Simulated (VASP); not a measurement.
# ZnS (P6_3mc) in VASP: notebook, part 2 of 2

VASP 6.6.1.

### Step 4. Single point, PBE (biaxial strain in the a-b plane: +1.0 %)

The input, INCAR:

```
PREC = Accurate
ENCUT = 520
EDIFF = 1E-6
ISMEAR = 0
SIGMA = 0.02
LREAL = False
LASPH = True
NELM = 60
ALGO = Normal
ISIF = 2
LWAVE = False
LCHARG = False
GGA = PE
NBANDS = 26
```

The input, KPOINTS:

```
regular mesh
0
Gamma
  12 12 4
```

The input, POSCAR:

```
ZnS
1.0
    3.8825076048      0.0000000000      0.0000000000
   -1.9412538024      3.3623502162      0.0000000000
    0.0000000000      0.0000000000      6.2668152029
Zn S
2 2
Direct
    0.3333333333      0.6666666667      0.0002666736
    0.6666666667      0.3333333333      0.5002666736
    0.3333333333      0.6666666667      0.3747333264
    0.6666666667      0.3333333333      0.8747333264
```

Potentials or basis: VASP PAW PBE potentials, release 64 (Zn, S).

Command:

```bash
$ cat potpaw_PBE.64/Zn/POTCAR potpaw_PBE.64/S/POTCAR > POTCAR
$ mpirun -np 1 vasp_std > vasp.out
```

OUTCAR:

```text
PREC = Accurate
   ENCUT = 520
   EDIFF = 1E-6
   ISMEAR = 0
   LREAL = False
   LASPH = True
   NELM = 60
   ISIF = 2
   GGA = PE

 ion  position               nearest neighbor table
   1  0.333  0.667  0.000-   3 2.35   4 2.38   4 2.38   4 2.38
   2  0.667  0.333  0.500-   4 2.35   3 2.38   3 2.38   3 2.38
   3  0.333  0.667  0.375-   1 2.35   2 2.38   2 2.38   2 2.38
   4  0.667  0.333  0.875-   2 2.35   1 2.38   1 2.38   1 2.38

  LATTYP: Found a hexagonal cell.
 ALAT       =     3.8825076048
 C/A-ratio  =     1.6141153710

  Lattice vectors:

 A1 = (   3.8825076048,   0.0000000000,   0.0000000000)
 A2 = (  -1.9412538024,   3.3623502162,   0.0000000000)
 A3 = (   0.0000000000,   0.0000000000,   6.2668152029)

Analysis of symmetry for initial positions (statically):
=====================================================================
 Subroutine PRICEL returns:
 Original cell was already a primitive cell.

 Routine SETGRP: Setting up the symmetry group for a
 hexagonal supercell.

 Subroutine GETGRP returns: Found 12 space group operations
 (whereof  6 operations were pure point group operations)
 out of a pool of 24 trial point group operations.

The static configuration has the point symmetry C_3v.
 The point group associated with its full space group is C_6v.

Analysis of symmetry for dynamics (positions and initial velocities):
=====================================================================
 Subroutine PRICEL returns:
 Original cell was already a primitive cell.

 Routine SETGRP: Setting up the symmetry group for a
 hexagonal supercell.

 Subroutine GETGRP returns: Found 12 space group operations
 (whereof  6 operations were pure point group operations)
 out of a pool of 24 trial point group operations.

The dynamic configuration has the point symmetry C_3v.
 The point group associated with its full space group is C_6v.

[... 119 lines left out ...]
   IALGO  =     38    algorithm
   IMIX   =      4    mixing-type and parameters
     AMIX     =   0.40;   BMIX     =  1.00
     AMIX_MAG =   1.60;   BMIX_MAG =  1.00
  volume/ion in A,a.u.               =      20.45       138.02
  Fermi-wavevector in a.u.,A,eV,Ry     =   1.245207  2.353100 21.096390  1.550541
  Thomas-Fermi vector in A             =   2.379440
   LORBIT       =      0    0 simple, 1 ext, 2 COOP (PROOUT), +10 PAW based schemes
   GGA     = PE    functional components
   LHFCALC =     F    Hartree Fock is set to
   AEXX    =    0.0000 exact exchange contribution
   IVDW    =     0    specifies the selected vdW correction
   LEPSILON=     F    determine dielectric tensor
   LRPA    =     F    only Hartree local field effects (RPA)
 non-spin polarized calculation
 Gauss-broadening in eV      SIGMA  =   0.02
  energy-cutoff  :      520.00
  volume of cell :       81.81
 maximum number of plane-waves:      2226
 NGX is ok and might be reduce to    30

 number of electron      35.9999995 magnetization

 Free energy of the ion-electron system (eV)
  ---------------------------------------------------
  ext. energy  EPLUGINS =         0.00000000
  ---------------------------------------------------
  free energy    TOTEN  =       -13.68652959 eV

  energy without entropy =      -13.68652959  energy(sigma->0) =      -13.68652959

 E-fermi :   1.8663     XC(G=0):  -9.4539

 val. band max:        1.7792270170   @ k =   0.0000   0.0000   0.0000
 cond. band min:       3.8293096837   @ k =   0.0000   0.0000   0.0000
 fundamental gap:      2.0500826667
 Fermi energy:         1.8663296050

 k-point     1 :       0.0000    0.0000    0.0000
  band No.  band energies     occupation
      1     -11.1256      2.00000
      2     -10.2254      2.00000
      3      -4.4197      2.00000
      4      -4.3956      2.00000
      5      -4.3956      2.00000
      6      -4.3150      2.00000
[... 685 lines left out ...]
     25      10.4676      0.00000
     26      11.4314      0.00000

 [... further k-points ...]

------------------------ aborting loop because EDIFF is reached ----------------------------------------

  FORCE on cell =-STRESS in cart. coord.  units (eV):
  Direction    XX          YY          ZZ          XY          YZ          ZX
  --------------------------------------------------------------------------------------
  -------------------------------------------------------------------------------------
  Total       -0.7054468     -0.7054468      0.3281083      0.0000000      0.0000000      0.0000000
  in kB      -13.8156941    -13.8156941      6.4257776      0.0000000      0.0000000      0.0000000
  external PRESSURE =      -7.0685369 kB  Pullay stress =       0.0000000 kB

 VOLUME and BASIS-vectors are now :
 -----------------------------------------------------------------------------
  energy-cutoff  :      520.00
  volume of cell :       81.81
      direct lattice vectors                 reciprocal lattice vectors
     3.882507605  0.000000000  0.000000000     0.257565497  0.148705509  0.000000000
    -1.941253802  3.362350216  0.000000000     0.000000000  0.297411018  0.000000000
     0.000000000  0.000000000  6.266815203     0.000000000  0.000000000  0.159570686

 POSITION                                       TOTAL-FORCE (eV/Angst)
 -----------------------------------------------------------------------------------
     -0.00000      2.24157      0.00167         0.000000     -0.000000     -0.092525
      1.94125      1.12078      3.13508        -0.000000      0.000000     -0.092525
     -0.00000      2.24157      2.34838         0.000000     -0.000000      0.092525
      1.94125      1.12078      5.48179        -0.000000      0.000000      0.092525
 -----------------------------------------------------------------------------------
    total drift:                               -0.000000     -0.000000      0.000328

  FREE ENERGIE OF THE ION-ELECTRON SYSTEM (eV)
  ---------------------------------------------------
  free  energy   TOTEN  =       -13.6865295905 eV

  energy  without entropy=      -13.6865295905  energy(sigma->0) =      -13.68652959
```

Run time: 45 s. Hardware: 1 thread of AMD EPYC 9R45 (Zen 5), shared host; peak memory 0.22 GiB.

What came out:

* Free energy: -13.6865 eV
* Pressure: -0.7 GPa
* Largest force: 0.093 eV/Å
* Band gap on the k mesh: 2.05 eV

Forces on the atoms (eV/Å):
```
Zn   0.000  0.000 -0.093
Zn   0.000  0.000 -0.093
S    0.000  0.000  0.093
S    0.000  0.000  0.093
```

Levels at points of the mesh, in eV from the valence-band top:
```tsv
k point	band 15	band 16	band 17	band 18	band 19	band 20	band 21	band 22
(0.00, 0.00, 0.00)	-0.88	-0.03	0.00	0.00	2.05	2.94	6.28	6.28
(0.50, 0.00, 0.00)	-3.08	-2.13	-1.56	-0.80	3.64	4.19	5.23	6.90
(0.00, 0.00, 0.50)	-0.46	-0.46	-0.46	-0.46	3.40	3.40	6.74	6.74
(0.50, 0.00, 0.50)	-1.51	-1.51	-1.48	-1.48	3.57	3.57	5.30	5.30
```

Caveat: the cell differs from its parent crystal (biaxial strain in the a-b plane: +1.0 %). A k mesh can miss the band edges.

### Step 5. Single point, PBE (biaxial strain in the a-b plane: +2.0 %, then relaxed in part)

INCAR is that of step 4.

The input, KPOINTS:

```
Automatic mesh
0
Gamma
  12 12 4
```

The input, POSCAR:

```
ZnS
1.0
    3.9209482742      0.0000000000      0.0000000000
   -1.9604741371      3.3956408124      0.0000000000
    0.0000000000      0.0000000000      6.2364129731
Zn S
2 2
Direct
    0.3333333333      0.6666666667     -0.0023002354
    0.6666666667      0.3333333333      0.4976997646
    0.3333333333      0.6666666667      0.3773002354
    0.6666666667      0.3333333333      0.8773002354
```

Command:

```bash
$ cat potpaw_PBE.64/Zn/POTCAR potpaw_PBE.64/S/POTCAR > POTCAR
$ mpirun -np 1 vasp_std > vasp.out
```

It took 47 s on 1 thread of AMD EPYC 9R45 (Zen 5), shared host; peak memory 0.22 GiB.

Results (log left out):

* Free energy: -13.6688 eV
* Pressure: -1.6 GPa
* Band gap on the k mesh: 1.96 eV

Stress tensor (GPa, compression positive):
```
-2.54  0.00  0.00
 0.00 -2.54  0.00
 0.00  0.00  0.14
```

Levels at points of the mesh, in eV from the valence-band top:
```
           k point  band 15  band 16  band 17  band 18  band 19  band 20  band 21  band 22
(0.00, 0.00, 0.00)    -0.93    -0.06    -0.06     0.00     1.96     2.73     6.20     6.20
(0.50, 0.00, 0.00)    -3.01    -2.15    -1.50    -0.84     3.54     4.13     5.29     6.94
(0.00, 0.00, 0.50)    -0.51    -0.51    -0.51    -0.51     3.26     3.26     6.64     6.64
(0.50, 0.00, 0.50)    -1.55    -1.55    -1.40    -1.40     3.58     3.58     5.26     5.26
```

Caveat: the cell differs from its parent crystal (biaxial strain in the a-b plane: +2.0 %, then relaxed in part). A k mesh can miss the band edges.

### Step 6. Single point, PBE

The input, INCAR:

```
SYSTEM = ZnS
PREC = Accurate
ENCUT = 520
EDIFF = 1E-6
ISMEAR = 0
SIGMA = 0.01
LREAL = Auto
LASPH = .TRUE.
NELM = 60
ALGO = Normal
ISIF = 2
LWAVE = .FALSE.
LCHARG = .FALSE.
GGA = PE
NBANDS = 186
```

The input, KPOINTS:

```
Automatic mesh
0
Gamma
  2 2 2
  0.5 0.5 0.5
```

The input, POSCAR:

```
ZnS
1.0
   -0.0000000001     -6.6581192391      6.3046430566
    5.7661004025      3.3290596195      6.3046430566
   -5.7661004025      3.3290596196      6.3046430566
Zn S
18 18
Direct
    0.4445333357      0.1112000024      0.4445333357
    0.1112000024      0.1112000024      0.7778666690
    0.4445333357      0.4445333357      0.1112000024
    0.7778666690      0.1112000024      0.1112000024
    0.1112000024      0.4445333357      0.4445333357
    0.4445333357      0.7778666690      0.7778666690
    0.7778666690      0.4445333357      0.7778666690
    0.1112000024      0.7778666690      0.1112000024
    0.7778666690      0.7778666690      0.4445333357
    0.7223111135      0.3889777801      0.3889777801
    0.3889777801      0.3889777801      0.7223111135
    0.7223111135      0.7223111135      0.0556444468
    0.0556444468      0.3889777801      0.0556444468
    0.3889777801      0.7223111135      0.3889777801
    0.7223111135      0.0556444468      0.7223111135
    0.0556444468      0.7223111135      0.7223111135
    0.3889777801      0.0556444468      0.0556444468
    0.0556444468      0.0556444468      0.3889777801
    0.5693555532      0.2360222199      0.5693555532
    0.2360222199      0.2360222199      0.9026888865
    0.5693555532      0.5693555532      0.2360222199
    0.9026888865      0.2360222199      0.2360222199
    0.2360222199      0.5693555532      0.5693555532
    0.5693555532      0.9026888865      0.9026888865
    0.9026888865      0.5693555532      0.9026888865
    0.2360222199      0.9026888865      0.2360222199
    0.9026888865      0.9026888865      0.5693555532
    0.8471333310      0.5137999976      0.5137999976
    0.5137999976      0.5137999976      0.8471333310
    0.8471333310      0.8471333310      0.1804666643
    0.1804666643      0.5137999976      0.1804666643
    0.5137999976      0.8471333310      0.5137999976
    0.8471333310      0.1804666643      0.8471333310
    0.1804666643      0.8471333310      0.8471333310
    0.5137999976      0.1804666643      0.1804666643
    0.1804666643      0.1804666643      0.5137999976
```

Potentials or basis: VASP PAW PBE potentials, release 64 (Zn, S).

Command:

```bash
$ cat potpaw_PBE.64/Zn/POTCAR potpaw_PBE.64/S/POTCAR > POTCAR
$ mpirun -np 1 vasp_std > vasp.out
```

Run time: 18 min. Hardware: 1 thread of Oxide Virtual Turin-like, shared host; peak memory 0.73 GiB.

The run converged. Its results:

```
Free energy            : -123.2409 eV
Pressure               : 0.1 GPa
Band gap on the k mesh : 3.12 eV
```

Levels at points of the mesh, in eV from the valence-band top:
| k point | band 160 | band 161 | band 162 | band 163 | band 164 | band 165 |
| --- | --- | --- | --- | --- | --- | --- |
| (0.25, 0.25, 0.25) | -0.53 | 0.00 | 0.00 | 3.12 | 3.34 | 3.82 |

Caveat: a shifted mesh leaves out Γ, where band edges can lie.

### Step 7. Summary

```tsv
cell	k mesh	smearing	gap on the mesh (eV)	pressure (GPa)	largest force (eV/Å)
a = 3.806, b = 3.806, c = 6.342 Å, angles 90.0, 90.0, 120.0°, 4 atoms, atomic positions A	12 × 12 × 4	gaussian 0.02 eV	2.11	1.2	0.10
a = 3.883, b = 3.883, c = 6.271 Å, angles 90.0, 90.0, 120.0°, 4 atoms, atomic positions B	12 × 12 × 4	gaussian 0.02 eV	2.05	-0.8	-
a = 3.883, b = 3.883, c = 6.267 Å, angles 90.0, 90.0, 120.0°, 4 atoms, atomic positions A	12 × 12 × 4	gaussian 0.02 eV	2.05	-0.7	0.09
a = 3.921, b = 3.921, c = 6.236 Å, angles 90.0, 90.0, 120.0°, 4 atoms, atomic positions C	12 × 12 × 4	gaussian 0.02 eV	1.96	-1.6	-
a = 9.169 Å, angles 77.9°, 36 atoms, atomic positions D	2 × 2 × 2, shifted	gaussian 0.01 eV	3.12	0.1	-
```

Alike in all rows: task single point; level PBE; potentials or basis VASP PAW PBE potentials, release 64 (Zn, S); no spin polarisation; cutoff (eV) 520.

Caveats: a shifted mesh leaves out Γ, where band edges can lie (at least some runs).

Absolute energies hang on the potentials; compare differences alone.
